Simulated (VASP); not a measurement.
Crystal: NbAs.

```
Nb As
1.0
     0.00000    2.92602    2.92602
     2.92602    0.00000    2.92602
     2.92602    2.92602    0.00000
Nb As
1 1
Direct
  0.00000 0.00000 0.00000
  0.25000 0.25000 0.25000
```

| Quantity | Value |
| --- | --- |
| Program | VASP 6.6.1 |
| Task | relaxation of cell and atoms |
| Functional | r2SCAN |
| Potentials or basis | VASP PAW PBE potentials, release 64 (Nb_sv, As) |
| Cutoff | 600 eV |
| k mesh | 12 × 12 × 12 |
| Occupations | gaussian, width 0.1 eV |
| Spin | no spin polarisation |

At the start: pressure -3.1 GPa; volume 25.05 Å³/atom.

**Question.** Where does the relaxation end?

**Answer.** Over 3 steps the energy falls by 8.4 meV/atom and the volume is 24.23 Å³/atom (-3.3 %); space group F-43m (No. 216, to 0.1 Å) before and after.

The path:
```tsv
step	energy change (eV)	largest force (eV/Å)	pressure (GPa)	volume (Å³)
1	0.0000	0.0000	-3.14	50.10
2	0.0061	0.0000	4.16	46.63
3	-0.0167	0.0000	-0.02	48.46
```

Final structure:
```
CELL_PARAMETERS angstrom
0.00000 2.89364 2.89364
2.89364 0.00000 2.89364
2.89364 2.89364 0.00000
ATOMIC_POSITIONS crystal
Nb 0.00000 0.00000 0.00000
As 0.25000 0.25000 0.25000
```

Caveat: the PAW data sets were made with another functional, which shifts forces and pressure a little.

Timing: the r2SCAN cell relaxation behind this (2 atoms in its input) took 26 min (wall time) on one MPI rank of Intel Xeon 8259CL. Command: `mpirun -np 1 vasp_std > vasp.out`. The host was shared with other jobs, which can slow a run.
